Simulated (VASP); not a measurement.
Set up this calculation in VASP 6.6.1, as the native input.

```
Task                   : single point
Functional             : PBE
Potentials or basis    : VASP PAW PBE potentials, release 64 (Li_sv, Si, N)
Cutoff                 : 520 eV
k mesh                 : 10 × 10 × 10
Occupations            : gaussian, width 0.1 eV
Spin                   : no spin polarisation
Dipole correction      : no
Further INCAR settings : ALGO = Normal; EDIFF = 1e-06; NBANDS = 20
```

The structure of Li3SiN2 lies in POSCAR:

```
Li3SiN2
1.0
    4.2469838951      0.0000000000      0.0000000000
    0.0000000000      4.2469838951      0.0000000000
    0.0000000000      0.0000000000      3.5504743600
Li Si N
3 1 2
Direct
    0.5000000000      0.5000000000      0.5000000000
    0.0000000000      0.5000000000      0.5000000000
    0.5000000000      0.0000000000      0.5000000000
    0.0000000000      0.0000000000      0.0000000000
    0.0000000000      0.0000000000      0.5000000000
    0.5000000000      0.5000000000      0.0000000000
```

The cell was generated, and may not be a known phase.

These files were run (other wordings do the same):

INCAR

```
SYSTEM = Li3SiN2
PREC = Accurate
ENCUT = 520
EDIFF = 1E-6
ISMEAR = 0
SIGMA = 0.1
LREAL = .False.
LASPH = .True.
NELM = 100
ALGO = Normal
ISIF = 2
LWAVE = .False.
LCHARG = .False.
GGA = PE
NBANDS = 20
```

KPOINTS

```
regular mesh
0
Gamma
  10 10 10
  0 0 0
```

Potentials or basis: VASP PAW PBE potentials, release 64 (Li_sv, Si, N).

The run is started by

```sh
$ cat potpaw_PBE.64/Li_sv/POTCAR potpaw_PBE.64/Si/POTCAR potpaw_PBE.64/N/POTCAR > POTCAR
$ mpirun -np 1 vasp_std > vasp.out
```

It gave:

| Quantity | Value |
| --- | --- |
| Band gap on the k mesh | zero (an odd number of electrons rules out a gap without spin polarisation) |

Caveat: an odd number of electrons without spin polarisation forces a metal; a magnetic or distorted state may lie lower.

Wall time 45 s on 1 thread of Intel(R) Xeon(R) Platinum 8559C (Emerald Rapids) (shared host), peak memory 0.26 GiB.
